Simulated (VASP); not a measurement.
# AlAs (F-43m) in VASP: a series of runs, part 2 of 2

VASP 6.6.1.

### Step 3. Relaxation of cell and atoms, PBE

This run uses another cell than the first one, of 23.49 Å³/atom.

The input, INCAR:

```
SYSTEM = AlAs
PREC     = Accurate       ! precision mode
ENCUT    = 500            ! plane-wave cutoff, eV
EDIFF    = 1E-7           ! SCF threshold, eV
ISMEAR   = 0              ! smearing method
SIGMA    = 0.01           ! smearing width, eV
LREAL    = .FALSE.        ! projectors in reciprocal space
LASPH    = .TRUE.         ! aspherical terms in the spheres
NELM     = 120            ! most SCF steps
ALGO     = Normal         ! electronic algorithm
ISIF     = 3              ! what is computed and relaxed
LWAVE    = .FALSE.        ! write WAVECAR
LCHARG   = .FALSE.        ! write CHGCAR
GGA      = PE             ! functional
IBRION   = 2              ! ionic algorithm
NSW      = 80             ! ionic steps
EDIFFG   = -0.001         ! ionic threshold
GGA_COMPAT= .FALSE.      
NELMIN   = 4
```

The input, KPOINTS:

```
regular mesh
0
G
  8 8 8
  0 0 0
```

The input, POSCAR:

```
AlAs
1.0
    0.0000000000      2.8638066098      2.8638066098
    2.8638066098      0.0000000000      2.8638066098
    2.8638066098      2.8638066098      0.0000000000
Al As
1 1
Direct
    0.0000000000      0.0000000000      0.0000000000
    0.2500000000      0.2500000000      0.2500000000
```

Potentials or basis: VASP PAW PBE potentials, release 64 (Al, As).

Launch:

```
$ cat potpaw_PBE.64/Al/POTCAR potpaw_PBE.64/As/POTCAR > POTCAR
$ mpirun -np 1 vasp_std > vasp.out
```

OUTCAR:

```text
SYSTEM = AlAs
   PREC = Accurate
   ENCUT = 500
   EDIFF = 1E-7
   ISMEAR = 0
   LREAL = .FALSE.
   LASPH = .TRUE.
   NELM = 120
   ISIF = 3
   GGA = PE
   IBRION = 2
   NSW = 80
   EDIFFG = -0.001
   NELMIN = 4

 ion  position               nearest neighbor table
   1  0.000  0.000  0.000-   2 2.48   2 2.48   2 2.48   2 2.48
   2  0.250  0.250  0.250-   1 2.48   1 2.48   1 2.48   1 2.48

  LATTYP: Found a face centered cubic cell.
 ALAT       =     5.7276132196

  Lattice vectors:

 A1 = (   0.0000000000,   2.8638066098,   2.8638066098)
 A2 = (   2.8638066098,   0.0000000000,   2.8638066098)
 A3 = (   2.8638066098,   2.8638066098,   0.0000000000)

Analysis of symmetry for initial positions (statically):
=====================================================================
 Subroutine PRICEL returns:
 Original cell was already a primitive cell.

 Routine SETGRP: Setting up the symmetry group for a
 face centered cubic supercell.

 Subroutine GETGRP returns: Found 24 space group operations
 (whereof 24 operations were pure point group operations)
 out of a pool of 48 trial point group operations.

The static configuration has the point symmetry T_d .

Analysis of symmetry for dynamics (positions and initial velocities):
=====================================================================
 Subroutine PRICEL returns:
 Original cell was already a primitive cell.

 Routine SETGRP: Setting up the symmetry group for a
 face centered cubic supercell.

 Subroutine GETGRP returns: Found 24 space group operations
 (whereof 24 operations were pure point group operations)
 out of a pool of 48 trial point group operations.

The dynamic configuration has the point symmetry T_d .

 Subroutine INISYM returns: Found 24 space group operations
 (whereof 24 operations are pure point group operations),
 and found     1 'primitive' translations
[... 127 lines left out ...]
 non-spin polarized calculation
 Gauss-broadening in eV      SIGMA  =   0.01
  energy-cutoff  :      500.00
  volume of cell :       46.97
 maximum number of plane-waves:      1243
 NGX is ok and might be reduce to    30

--------------------------------------- Ionic step        1  -------------------------------------------

 number of electron       7.9999999 magnetization

 Free energy of the ion-electron system (eV)
  ---------------------------------------------------
  ext. energy  EPLUGINS =         0.00000000
  ---------------------------------------------------
  free energy    TOTEN  =        -9.38797616 eV

  energy without entropy =       -9.38797616  energy(sigma->0) =       -9.38797616

------------------------ aborting loop because EDIFF is reached ----------------------------------------

  FORCE on cell =-STRESS in cart. coord.  units (eV):
  Direction    XX          YY          ZZ          XY          YZ          ZX
  --------------------------------------------------------------------------------------
  -------------------------------------------------------------------------------------
  Total        0.0529375      0.0529375      0.0529375      0.0000000      0.0000000     -0.0000000
  in kB        1.8055633      1.8055633      1.8055633      0.0000000      0.0000000     -0.0000000
  external PRESSURE =       1.8055633 kB  Pullay stress =       0.0000000 kB
[... 59 lines left out ...]
--------------------------------------- Ionic step        3  -------------------------------------------

 number of electron       7.9999999 magnetization

 Free energy of the ion-electron system (eV)
  ---------------------------------------------------
  ext. energy  EPLUGINS =         0.00000000
  ---------------------------------------------------
  free energy    TOTEN  =        -9.38804543 eV

  energy without entropy =       -9.38804543  energy(sigma->0) =       -9.38804543

 E-fermi :   3.6609     XC(G=0):  -8.8948

 val. band max:        3.5735884046   @ k =   0.0000   0.0000   0.0000
 cond. band min:       5.0720939821   @ k =   0.5000   0.5000   0.0000
 fundamental gap:      1.4985055775
 Fermi energy:         3.6608946811

 k-point     1 :       0.0000    0.0000    0.0000
  band No.  band energies     occupation
      1      -8.0837      2.00000
      2       3.5736      2.00000
      3       3.5736      2.00000
      4       3.5736      2.00000
      5       5.3370      0.00000
      6       7.7962      0.00000
      7       7.7962      0.00000
      8       7.7962      0.00000
[... 243 lines left out ...]
 k-point    24 :      -0.3750    0.2500    0.1250
  band No.  band energies     occupation
      1      -6.5025      2.00000
      2      -1.5513      2.00000
      3       0.9779      2.00000
      4       2.0945      2.00000
      5       7.1471      0.00000
      6       7.7822      0.00000
      7      10.1026      0.00000
      8      11.0665      0.00000

 [... further k-points ...]

------------------------ aborting loop because EDIFF is reached ----------------------------------------

  FORCE on cell =-STRESS in cart. coord.  units (eV):
  Direction    XX          YY          ZZ          XY          YZ          ZX
  --------------------------------------------------------------------------------------
  -------------------------------------------------------------------------------------
  Total        0.0001805      0.0001805      0.0001805      0.0000000      0.0000000     -0.0000000
  in kB        0.0061395      0.0061395      0.0061395      0.0000000      0.0000000     -0.0000000
  external PRESSURE =       0.0061395 kB  Pullay stress =       0.0000000 kB
[... 17 lines left out ...]
  FREE ENERGIE OF THE ION-ELECTRON SYSTEM (eV)
  ---------------------------------------------------
  free  energy   TOTEN  =        -9.3880454322 eV

  energy  without entropy=       -9.3880454322  energy(sigma->0) =       -9.38804543

 reached required accuracy - stopping structural energy minimisation
```

Wall time 21 s (1 thread of Intel Xeon 8259CL, shared host); peak memory 0.17 GiB.

Results:

```yaml
Free_energy: -9.3880 eV
Relaxed_volume: 23.55 Å³/atom
Relaxed_cell: a = 4.054 Å, b = 4.054 Å, c = 4.054 Å, α = 60.00°, β = 60.00°, γ = 60.00°
Space_group_after_relaxing_to_0.1_Å: F-43m (No. 216)
Energy_gained_by_relaxing: 0.0 meV/atom
Ionic_steps: 3
Pressure_after_relaxing: 0.0 GPa
Band_gap_on_the_k_mesh: 1.50 eV (least direct gap 1.76 eV)
```

Final structure:
```
Al As
1.0
     0.00000    2.86633    2.86633
     2.86633    0.00000    2.86633
     2.86633    2.86633    0.00000
Al As
1 1
Direct
  0.00000 0.00000 0.00000
  0.25000 0.25000 0.25000
```
